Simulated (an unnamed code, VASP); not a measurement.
Two plane-wave programs on Si

```
Si
1.0
     3.96682    0.00000    0.00000
    -1.98341    3.43537    0.00000
     0.00000    0.00000    6.31084
Si
4
Cartesian
  0.0000 2.2902 0.3828
  1.9834 1.1451 3.5383
  0.0000 2.2902 2.7726
  1.9834 1.1451 5.9280
```

Alike in both runs: task single point; functional RPBE; k mesh 12 × 12 × 6; occupations gaussian, width 0.02 eV; no spin polarisation.

|  | VASP | unnamed code |
| --- | --- | --- |
| version | VASP 6.6.1 | unnamed code |
| potentials or method | VASP PAW PBE potentials, release 64 (Si) | scalar-relativistic, plane waves, PAW |
| plane-wave cutoff (eV) | 520 | 420 |
| valence electrons in the cell | 16 | 16 |

```tsv
	VASP	unnamed code	unnamed code less VASP
gap on the k mesh at the Fermi level (eV)	0.49	0.49	+0.002
pressure (GPa)	-2.7	-2.5	+0.20
traceless stress, the component that is largest in VASP (GPa)	3.95	3.94	-0.007
rms of the force components (eV/Å)	0.002	0.003	+0.0011
```

VASP's potentials were made for PBE, not for RPBE. Atom by atom the forces differ by 0.001 eV/Å (rms over components).

Time and hardware:

- unnamed code: 4.6 s of wall time on 1 thread of an Intel Xeon Platinum 8259CL (Skylake/Cascade Lake), started by `dft run input.yaml --threads 1 --pin off --max-ram 2560MiB --backend cpu --events-out ev --progress --plain --runs-dir out`.

Each run was timed once on a shared host, so it is rough. A run may also have computed things that aren't shown. The unnamed code was a development build. These times show the scale of the cost.
